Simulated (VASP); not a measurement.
# Sn in VASP: further runs

The runs below take Sn through single point, with PBE.

Everything below comes from runs of VASP 6.6.1. Logs are shortened: lines on timing, memory, paths and dates and some standing lists are left out, and cuts for length are marked.

### Step 1. The cell of the first run

It takes space group Fd-3m (No. 227, cubic). The conventional cell has a = 6.658 Å, b = 6.658 Å, c = 6.658 Å, α = 90.00°, β = 90.00°, γ = 90.00°. Sn (site symmetry -43m) has 4 Sn at 2.88 Å within 3.8 Å.

This isn't the form of Sn at room conditions, which is tetragonal (white tin).

### Step 2. Single point, PBE

Contents of INCAR:

```
PREC = Accurate
ENCUT = 520
EDIFF = 1E-6
ISMEAR = 0
SIGMA = 0.1
LREAL = False
LASPH = True
NELM = 60
ALGO = Fast
ISIF = 2
LWAVE = False
LCHARG = False
GGA = PE
NBANDS = 36
```

Contents of KPOINTS:

```
Automatic mesh
0
Gamma
  10 10 6
```

Contents of POSCAR:

```
Sn
1.0
    3.3291056425      3.3291056425      0.0000000000
   -3.3291056425      3.3291056425      0.0000000000
    0.0000000000      0.0000000000      6.6582112849
Sn
4
Direct
    0.0000000000      0.0000000000      0.5000000000
    0.0000000000      0.5000000000      0.2500000000
    0.5000000000      0.5000000000      0.0000000000
    0.5000000000      0.0000000000      0.7500000000
```

Potentials or basis: VASP PAW PBE potentials, release 64 (Sn_d).

Command:

```console
> cat potpaw_PBE.64/Sn_d/POTCAR > POTCAR
> mpirun -np 1 vasp_std > vasp.out
```

OUTCAR:

```text
PREC = Accurate
   ENCUT = 520
   EDIFF = 1E-6
   ISMEAR = 0
   LREAL = False
   LASPH = True
   NELM = 60
   ISIF = 2
   GGA = PE

 ion  position               nearest neighbor table
   1  0.000  0.000  0.500-   2 2.88   4 2.88   2 2.88   4 2.88
   2  0.000  0.500  0.250-   1 2.88   3 2.88   1 2.88   3 2.88
   3  0.500  0.500  0.000-   2 2.88   4 2.88   4 2.88   2 2.88
   4  0.500  0.000  0.750-   1 2.88   3 2.88   3 2.88   1 2.88

  LATTYP: Found a simple tetragonal cell.
 ALAT       =     4.7080663502
 C/A-ratio  =     1.4142135624

  Lattice vectors:

 A1 = (   3.3291056425,   3.3291056425,   0.0000000000)
 A2 = (  -3.3291056425,   3.3291056425,   0.0000000000)
 A3 = (   0.0000000000,   0.0000000000,   6.6582112849)

Analysis of symmetry for initial positions (statically):
=====================================================================
 Subroutine PRICEL returns following result:

  LATTYP: Found a face centered cubic cell.
 ALAT       =     6.6582112850

  Lattice vectors:

 A1 = (   0.0000000000,  -3.3291056425,  -3.3291056425)
 A2 = (   3.3291056425,   0.0000000000,  -3.3291056424)
 A3 = (   3.3291056425,  -3.3291056425,  -0.0000000000)

   2 primitive cells build up your supercell.

 Routine SETGRP: Setting up the symmetry group for a
 simple tetragonal supercell.

 Subroutine GETGRP returns: Found 16 space group operations
 (whereof  8 operations were pure point group operations)
 out of a pool of 16 trial point group operations.

The static configuration has the point symmetry D_2d.
 The point group associated with its full space group is D_4h.

Analysis of symmetry for dynamics (positions and initial velocities):
=====================================================================
 Subroutine PRICEL returns following result:

  LATTYP: Found a face centered cubic cell.
 ALAT       =     6.6582112850

  Lattice vectors:

 A1 = (   0.0000000000,  -3.3291056425,  -3.3291056425)
 A2 = (   3.3291056425,   0.0000000000,  -3.3291056424)
 A3 = (   3.3291056425,  -3.3291056425,  -0.0000000000)

   2 primitive cells build up your supercell.

 Routine SETGRP: Setting up the symmetry group for a
 simple tetragonal supercell.

 Subroutine GETGRP returns: Found 16 space group operations
 (whereof  8 operations were pure point group operations)
 out of a pool of 16 trial point group operations.

The dynamic configuration has the point symmetry D_2d.
 The point group associated with its full space group is D_4h.

 Subroutine INISYM returns: Found 16 space group operations
 (whereof  8 operations are pure point group operations),
 and found     2 'primitive' translations

----------------------------------------------------------------------------------------

                                     Primitive cell

  volume of cell :      73.7926

  direct lattice vectors                    reciprocal lattice vectors
     0.000000000 -3.329105643 -3.329105642    -0.150190488 -0.150190488 -0.150190488
     3.329105643  0.000000000 -3.329105642     0.150190488  0.150190488 -0.150190488
     3.329105643 -3.329105643 -0.000000000     0.150190488 -0.150190488  0.150190488

  length of vectors
     4.708066350  4.708066350  4.708066350     0.260137555  0.260137555  0.260137555

  position of ions in fractional coordinates (direct lattice)
     0.500000000  0.500000000  0.500000000
     0.750000000  0.750000000  0.750000000

  ion indices of the primitive-cell ions
   primitive index   ion index
                 1           1
                 2           2

----------------------------------------------------------------------------------------

 KPOINTS: Automatic mesh

Automatic generation of k-mesh.
 Grid dimensions read from file:
 generate k-points for:   10   10    6

 Generating k-lattice:

  Cartesian coordinates                     Fractional coordinates (reciprocal lattice)
     0.015019049  0.015019049  0.000000000     0.100000000  0.000000000  0.000000000
    -0.015019049  0.015019049  0.000000000     0.000000000  0.100000000  0.000000000
     0.000000000  0.000000000  0.025031748     0.000000000  0.000000000  0.166666667

  Length of vectors
     0.021240142  0.021240142  0.025031748

  Shift w.r.t. Gamma in fractional coordinates (k-lattice)
     0.000000000  0.000000000  0.000000000

 Subroutine IBZKPT returns following result:
 ===========================================

 Found     84 irreducible k-points:

 Following reciprocal coordinates:
            Coordinates               Weight
  0.000000  0.000000  0.000000      1.000000
  0.100000  0.000000  0.000000      4.000000
  0.200000  0.000000  0.000000      4.000000
  0.300000  0.000000  0.000000      4.000000
  0.400000  0.000000  0.000000      4.000000
  0.500000  0.000000  0.000000      2.000000
[... 16 lines left out ...]
  0.100000  0.000000  0.166667      8.000000
  0.200000  0.000000  0.166667      8.000000
 [... further k-points ...]
   k-points           NKPTS =     84   k-points in BZ     NKDIM =     84   number of bands    NBANDS=     36
   number of dos      NEDOS =    301   number of ions     NIONS =      4
   total plane-waves  NPLWV =  64800
   dimension x,y,z NGX =    36 NGY =   36 NGZ =   50
   dimension x,y,z NGXF=    72 NGYF=   72 NGZF=  100
   ions per type =               4
   NGX,Y,Z   is equivalent  to a cutoff of  12.71, 12.71, 12.48 a.u.
   NGXF,Y,Z  is equivalent  to a cutoff of  25.42, 25.42, 24.97 a.u.
 SYSTEM =  unknown system
   PREC   = accura    normal or accurate (medium, high low for compatibility)
   ISTART =      0    job   : 0-new  1-cont  2-samecut
   ICHARG =      2    charge: 1-file 2-atom 10-const
   ISPIN  =      1    spin polarized calculation?
   LNONCOLLINEAR =      F non collinear calculations
   LSORBIT =      F    spin-orbit coupling
   LASPH  =      T    aspherical Exc in radial PAW
   ENCUT  =  520.0 eV  38.22 Ry    6.18 a.u.   8.75  8.75 12.38*2*pi/ulx,y,z
   NELM   =     60;   NELMIN=  2; NELMDL= -5     # of ELM steps
   EDIFF  = 0.1E-05   stopping-criterion for ELM
   LREAL  =      F    real-space projection
   EDIFFG = 0.1E-04   stopping-criterion for IOM
   NSW    =      0    number of steps for IOM
   IBRION =     -1    ionic relax: 0-MD 1-quasi-New 2-CG
   NFREE  =      0    steps in history (QN), initial steepest desc. (CG)
   ISIF   =      2    stress and relaxation
   ISYM   =      2    0-nonsym 1-usesym 2-fastsym
   POTIM  = 0.5000    time-step for ionic-motion
   TEBEG  =    0.0;   TEEND  =   0.0 temperature during run
   PSTRESS=    0.0 pullay stress
   NELECT =      56.0000    total number of electrons
   NUPDOWN=      -1.0000    fix difference up-down
   EMIN   =  10.00;   EMAX   =-10.00  energy-range for DOS
   EFERMI =   0.00;   METHOD = LEGACY
   ISMEAR =     0;   SIGMA  =   0.10  broadening in eV -4-tet -1-fermi 0-gaus
   EFERMI_NEDOS =   21; number of points for ismear=-14 and -15
   IALGO  =     68    algorithm
   IMIX   =      4    mixing-type and parameters
     AMIX     =   0.40;   BMIX     =  1.00
     AMIX_MAG =   1.60;   BMIX_MAG =  1.00
  volume/ion in A,a.u.               =      36.90       248.99
  Fermi-wavevector in a.u.,A,eV,Ry     =   1.185195  2.239694 19.111940  1.404688
  Thomas-Fermi vector in A             =   2.321394
   LORBIT       =      0    0 simple, 1 ext, 2 COOP (PROOUT), +10 PAW based schemes
   GGA     = PE    functional components
   LHFCALC =     F    Hartree Fock is set to
   AEXX    =    0.0000 exact exchange contribution
   IVDW    =     0    specifies the selected vdW correction
   LEPSILON=     F    determine dielectric tensor
   LRPA    =     F    only Hartree local field effects (RPA)
 non-spin polarized calculation
 RMM-DIIS sequential band-by-band and
 Gauss-broadening in eV      SIGMA  =   0.10
  energy-cutoff  :      520.00
  volume of cell :      147.59
 maximum number of plane-waves:      4024
 NGX is ok and might be reduce to    36

 number of electron      55.9999990 magnetization

 Free energy of the ion-electron system (eV)
  ---------------------------------------------------
  ext. energy  EPLUGINS =         0.00000000
  ---------------------------------------------------
  free energy    TOTEN  =       -15.38592236 eV

  energy without entropy =      -15.38445109  energy(sigma->0) =      -15.38518672

 E-fermi :   4.8608     XC(G=0):  -8.5430

 val. band max:        4.7546150332   @ k =   0.1000   0.1000   0.1667
 cond. band min:       4.8981260728   @ k =   0.1000   0.0000   0.0000
 fundamental gap:      0.1435110396
 Fermi energy:         4.8607744317

 k-point     1 :       0.0000    0.0000    0.0000
  band No.  band energies     occupation
      1     -16.7327      2.00000
      2     -16.7327      2.00000
      3     -16.6905      2.00000
      4     -16.6905      2.00000
      5     -16.6903      2.00000
      6     -16.6409      2.00000
[... 28 lines left out ...]
     35       9.8223      0.00000
     36      12.1062      0.00000

 k-point     2 :       0.1000    0.0000    0.0000
  band No.  band energies     occupation
      1     -16.7381      2.00000
      2     -16.7328      2.00000
      3     -16.6957      2.00000
      4     -16.6928      2.00000
      5     -16.6900      2.00000
      6     -16.6364      2.00000
[... 28 lines left out ...]
     35      10.1481      0.00000
     36      11.5930      0.00000

 k-point     3 :       0.2000    0.0000    0.0000
  band No.  band energies     occupation
      1     -16.7470      2.00000
      2     -16.7329      2.00000
      3     -16.7059      2.00000
      4     -16.7000      2.00000
      5     -16.6860      2.00000
      6     -16.6261      2.00000
[... 28 lines left out ...]
     35      10.7260      0.00000
     36      10.9289      0.00000
[... 742 lines left out ...]
 k-point    23 :       0.1000    0.0000    0.1667
  band No.  band energies     occupation
      1     -16.7357      2.00000
      2     -16.7304      2.00000
      3     -16.7000      2.00000
      4     -16.6978      2.00000
      5     -16.6878      2.00000
      6     -16.6450      2.00000
[... 28 lines left out ...]
     35      10.5307      0.00000
     36      10.8829      0.00000

 k-point    24 :       0.2000    0.0000    0.1667
  band No.  band energies     occupation
      1     -16.7443      2.00000
      2     -16.7305      2.00000
      3     -16.7064      2.00000
      4     -16.7049      2.00000
      5     -16.6836      2.00000
      6     -16.6340      2.00000
[... 28 lines left out ...]
     35       9.9847      0.00000
     36      10.5657      0.00000

 [... further k-points ...]

------------------------ aborting loop because EDIFF is reached ----------------------------------------

  FORCE on cell =-STRESS in cart. coord.  units (eV):
  Direction    XX          YY          ZZ          XY          YZ          ZX
  --------------------------------------------------------------------------------------
  -------------------------------------------------------------------------------------
  Total       -0.0866498     -0.0866498     -0.0960181      0.0000000      0.0000000      0.0000000
  in kB       -0.9406656     -0.9406656     -1.0423680      0.0000000      0.0000000      0.0000000
  external PRESSURE =      -0.9745664 kB  Pullay stress =       0.0000000 kB

 VOLUME and BASIS-vectors are now :
 -----------------------------------------------------------------------------
  energy-cutoff  :      520.00
  volume of cell :      147.59
      direct lattice vectors                 reciprocal lattice vectors
     3.329105643  3.329105643  0.000000000     0.150190488  0.150190488  0.000000000
    -3.329105643  3.329105643  0.000000000    -0.150190488  0.150190488  0.000000000
     0.000000000  0.000000000  6.658211285     0.000000000  0.000000000  0.150190488

 POSITION                                       TOTAL-FORCE (eV/Angst)
 -----------------------------------------------------------------------------------
      0.00000      0.00000      3.32911        -0.000000     -0.000000      0.000000
     -1.66455      1.66455      1.66455         0.000000      0.000000     -0.000000
      0.00000      3.32911      0.00000        -0.000000     -0.000000     -0.000000
      1.66455      1.66455      4.99366         0.000000      0.000000      0.000000
 -----------------------------------------------------------------------------------
    total drift:                               -0.000000      0.000000      0.000000

  FREE ENERGIE OF THE ION-ELECTRON SYSTEM (eV)
  ---------------------------------------------------
  free  energy   TOTEN  =       -15.3859223589 eV

  energy  without entropy=      -15.3844510865  energy(sigma->0) =      -15.38518672
```

Wall time 2.5 min (1 thread of Intel Xeon 6975P-C (Granite Rapids), shared host); peak memory 0.44 GiB.

Results:

* Free energy: -15.3859 eV
* Pressure: -0.1 GPa
* Band gap on the k mesh: zero (bands 28 and 29 overlap by 0.23 eV)

Levels at points of the mesh, in eV from the Fermi level:
```
           k point  band 24  band 25  band 26  band 27  band 28  band 29  band 30  band 31  band 32  band 33
(0.00, 0.00, 0.00)    -2.22    -2.22    -1.16     0.09     0.09     0.09     0.90     0.90     2.15     2.15
(0.50, 0.00, 0.00)    -5.46    -2.71    -2.71    -1.06    -1.06     1.42     1.42     3.82     3.82     4.02
(0.50, 0.50, 0.00)    -7.27    -2.22    -2.22    -2.22    -2.22     0.90     0.90     0.90     0.90     7.24
(0.00, 0.00, 0.50)    -4.18    -1.43    -1.43    -1.43    -1.43     1.05     1.05     2.00     2.00     4.58
(0.50, 0.00, 0.50)    -6.03    -1.01    -1.01    -1.01    -1.01    -0.15    -0.15     3.19     3.19     3.19
(0.50, 0.50, 0.50)    -7.22    -2.73    -2.73    -2.73    -2.73     3.20     3.20     3.20     3.20     4.01
```

Caveat: spin-orbit coupling is left out, which moves the levels of the heavy elements.

### Step 3. Single point, PBE (biaxial strain in the a-b plane: +1.0 %, then relaxed in part)

Contents of INCAR:

```
  PREC = Accurate
  ENCUT = 520
  EDIFF = 1E-7
  ISMEAR = 0
  SIGMA = 0.1
  LREAL = F
  LASPH = T
  NELM = 80
  ALGO = Fast
  ISIF = 2
  LWAVE = F
  LCHARG = F
  GGA = PE
  NBANDS = 36
```

Contents of KPOINTS:

```
regular mesh
0
Gamma
  10 10 6
```

Contents of POSCAR:

```
Sn
1.0
    3.3623966989      3.3623966989      0.0000000000
   -3.3623966989      3.3623966989      0.0000000000
    0.0000000000      0.0000000000      6.5862993093
Sn
4
Direct
    0.0000000000      0.0000000000      0.5000000000
    0.0000000000      0.5000000000      0.2500000000
    0.5000000000      0.5000000000      0.0000000000
    0.5000000000      0.0000000000      0.7500000000
```

Potentials or basis: VASP PAW PBE potentials, release 64 (Sn_d).

Command:

```console
> cat potpaw_PBE.64/Sn_d/POTCAR > POTCAR
> mpirun -np 1 vasp_std > vasp.out
```

Run time: 2.6 min. Hardware: 1 thread of Intel Xeon 6975P-C (Granite Rapids), shared host; peak memory 0.44 GiB.

Results (log left out):

* Free energy: -15.3805 eV
* Pressure: -0.4 GPa
* Band gap on the k mesh: zero (bands 28 and 29 overlap by 0.21 eV)

Stress tensor (GPa, compression positive):
```
-0.61  0.00  0.00
 0.00 -0.61  0.00
 0.00  0.00 -0.04
```

Levels at points of the mesh, in eV from the Fermi level:
```csv
k point,band 25,band 26,band 27,band 28,band 29,band 30,band 31,band 32
"(0.00, 0.00, 0.00)",-2.26,-1.22,0.05,0.05,0.18,0.84,0.84,2.10
"(0.50, 0.00, 0.00)",-2.62,-2.62,-1.11,-1.11,1.35,1.35,3.83,3.83
"(0.50, 0.50, 0.00)",-2.15,-2.15,-2.15,-2.15,0.96,0.96,0.96,0.96
"(0.00, 0.00, 0.50)",-1.46,-1.46,-1.46,-1.46,0.97,0.97,2.01,2.01
"(0.50, 0.00, 0.50)",-1.05,-1.05,-0.92,-0.92,-0.16,-0.16,3.16,3.16
"(0.50, 0.50, 0.50)",-2.69,-2.69,-2.69,-2.69,3.30,3.30,3.30,3.30
```

Caveat: the cell differs from its parent crystal (biaxial strain in the a-b plane: +1.0 %, then relaxed in part); spin-orbit coupling is left out, which moves the levels of the heavy elements.

(Continued in part 2 of 2.)

The gap in the log of VASP goes by the Fermi energy; the results here count the filled bands.